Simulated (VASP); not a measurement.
CdI2, 3 atoms in the cell. It takes space group P-3m1 (No. 164, trigonal). Conventional cell: a = 4.263 Å, b = 4.263 Å, c = 6.934 Å, α = 90.00°, β = 90.00°, γ = 120.00°. Cd (site symmetry -3m) has 6 I at 2.99 Å within 3.9 Å. Within 3.9 Å of I (site symmetry 3m) lie 3 Cd at 2.99 Å.  This cell differs from its parent crystal: in-plane strain +0.01.

| Property | Result |
| --- | --- |
| Program | VASP 6.6.1 |
| Task | single point |
| Functional | PBEsol |
| Potentials or basis | VASP PAW PBE potentials, release 64 (Cd, I) |
| Cutoff | 500 eV |
| k mesh | 6 × 6 × 4 |
| Occupations | gaussian, width 0.01 eV |
| Spin | no spin polarisation |
| Dipole correction | no |
| Further INCAR settings | ALGO = Normal; EDIFF = 1e-06; NBANDS = 20 |

Potentials or basis: VASP PAW PBE potentials, release 64 (Cd, I).

Launch:

```bash
$ cat potpaw_PBE.64/Cd/POTCAR potpaw_PBE.64/I/POTCAR > POTCAR
$ mpirun -np 1 vasp_std > vasp.out
```

Hardware: 1 thread of Intel Xeon 8259CL, on a shared host.

Estimate the wall time of this run.

Run time: 66 s on 1 thread of Intel Xeon 8259CL, on a shared host, peak memory 0.24 GiB. Counts: scf iterations 12, k points 24.
